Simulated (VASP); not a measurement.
Input of a VASP 6.6.1 run:

Contents of INCAR:

```
PREC = Accurate
ENCUT = 520
EDIFF = 1E-6
ISMEAR = 0
SIGMA = 0.005
LREAL = False
LASPH = True
NELM = 100
ALGO = Normal
ISIF = 2
LWAVE = False
LCHARG = False
GGA = PE
IVDW = 12
IBRION = 2
NSW = 100
EDIFFG = -0.01
ISYM = 0
```

File KPOINTS:

```
Automatic mesh
0
Gamma
  1 1 1
```

Contents of POSCAR:

```
H2S
1.0
   14.0000000000      0.0000000000      0.0000000000
    0.0000000000     14.5000000000      0.0000000000
    0.0000000000      0.0000000000     15.0000000000
S H
1 2
Direct
    0.4982104572      0.5345026285      0.5003087187
    0.4266767002      0.4654973715      0.4991264741
    0.5733232998      0.4698038059      0.5008735259
```

Potentials or basis: VASP PAW PBE potentials, release 64 (S, H).

Command:

```bash
$ cat potpaw_PBE.64/S/POTCAR potpaw_PBE.64/H/POTCAR > POTCAR
$ mpirun -np 1 vasp_gam > vasp.out
```

Question: Predict the gap between the frontier levels.

Answer: 5.39 eV.

Question: Predict the energy gained by relaxing.

Answer: 31.6 meV/atom.

Question: Estimate the dispersion energy per atom.

Answer: -0.007 eV.

The path:
```csv
step,energy change (eV),largest force (eV/Å),pressure (GPa)
1,0.0000,1.6967,-0.07
2,0.0170,2.6298,0.07
3,-0.0840,0.2506,-0.01
4,-0.0898,0.1705,0.00
5,-0.0945,0.0861,0.00
6,-0.0946,0.0865,0.00
7,-0.0941,0.1793,0.00
8,-0.0947,0.0010,0.00
```

Cost: the PBE+D3(BJ) relaxation behind this (3 atoms in its input) took 12 min of wall time on one MPI rank of Intel Xeon Platinum 8488C (Sapphire Rapids). The host was shared, so the time is rough.
